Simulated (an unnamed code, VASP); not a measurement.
## Two plane-wave programs on Si

File POSCAR:

```
Si
1.0
    3.9470934276      0.0000000000      0.0000000000
   -1.9735467138      3.4182831794      0.0000000000
    0.0000000000      0.0000000000      6.5314533937
Si
4
Direct
    0.3333333333      0.6666666667      0.0003047060
    0.6666666667      0.3333333333      0.5003047060
    0.3333333333      0.6666666667      0.3746952940
    0.6666666667      0.3333333333      0.8746952940
```

INCAR.step1

```
PREC = Accurate ; ENCUT = 520
EDIFF = 1E-5 ; ISMEAR = 0
SIGMA = 0.01 ; LREAL = False
LASPH = True ; NELM = 60
ALGO = Normal ; ISIF = 2
LWAVE = True ; LCHARG = False
NBANDS = 16 ; GGA = PE
```

The input INCAR.step2:

```
PREC = Accurate ; ENCUT = 520
EDIFF = 1E-7 ; ISMEAR = 0
SIGMA = 0.01 ; LREAL = False
LASPH = True ; NELM = 60
ALGO = Normal ; ISIF = 2
LWAVE = False ; LCHARG = False
GGA = PE ; LHFCALC = True
HFSCREEN = 0.2079 ; PRECFOCK = Normal
NBANDS = 16 ; ISTART = 1
```

The input KPOINTS:

```
Automatic mesh
0
Gamma
  6 6 4
```

Input for the unnamed code:

```yaml
crystal:
  lattice:
    - [3.9470934276, 0.0, 0.0]
    - [-1.9735467138, 3.4182831794, 0.0]
    - [0.0, 0.0, 6.5314533937]
  atoms:
    - { symbol: Si, position: [0.3333333333, 0.6666666667, 0.000304706] }
    - { symbol: Si, position: [0.6666666667, 0.3333333333, 0.500304706] }
    - { symbol: Si, position: [0.3333333333, 0.6666666667, 0.374695294] }
    - { symbol: Si, position: [0.6666666667, 0.3333333333, 0.874695294] }
kpoints:
  mp_grid: { grid: [6, 6, 4] }
  band_path:
    path:
      - [0.0, 0.0, 0.0]
      - [0.5, 0.0, 0.0]
      - [0.3333333333, 0.3333333333, 0.0]
      - [0.0, 0.0, 0.5]
      - [0.5, 0.0, 0.5]
      - [0.3333333333, 0.3333333333, 0.5]
      - [0.0, 0.5, 0.0]
    npoints: 1
hamiltonian:
  xc: hse06
scf:
  occupations: { method: fixed }
  n_extra_bands: 5
output:
  forces: true
  stress: true
  eigenvalues: true
```

Change from the starting cell: hydrostatic strain +3.0%.

Alike in both runs: task single point; functional HSE06; k mesh 6 × 6 × 4; no spin polarisation.

|  | VASP | unnamed code |
| --- | --- | --- |
| version | VASP 6.6.1 | unnamed code |
| potentials or method | VASP PAW PBE potentials, release 64 (Si) | plane waves, PAW |
| plane-wave cutoff (eV) | 520 | 420 |
| occupations | gaussian, width 0.01 eV | fixed |
| valence electrons in the cell | 16 | 16 |

VASP gave:

```
gap on the k mesh at the Fermi level (eV)                     : 1.16
pressure (GPa)                                                : -7.6
traceless stress, the component that is largest in VASP (GPa) : -0.37
rms of the force components (eV/Å)                            : 0.008
```

Estimate the unnamed code's values.

gap on the k mesh at the Fermi level (eV): 1.15; pressure (GPa): -7.4; traceless stress, the component that is largest in VASP (GPa): -0.36; rms of the force components (eV/Å): 0.007.

Atom by atom the forces differ by 0.001 eV/Å (rms over components). The unnamed code's warnings: stress exchange threshold loose, stress scf threshold loose.

Time and hardware:

|  | unnamed code | VASP |
| --- | --- | --- |
| wall time | 45 s | not given |
| run on | 4 threads | 1 core |
| processor | Arm Neoverse V1 | Intel Xeon Platinum 8259CL (Skylake/Cascade Lake) |
| launch command | `dft run input.yaml --threads 4 --pin off --max-ram 4608MiB --backend cpu --events-out ev --progress --plain --runs-dir out` | `mpirun -np 1 vasp_std > vasp.out` |

Each time is that of a single run on a shared host, so it is rough. A time includes anything else that the run computed. The unnamed code was a development build.
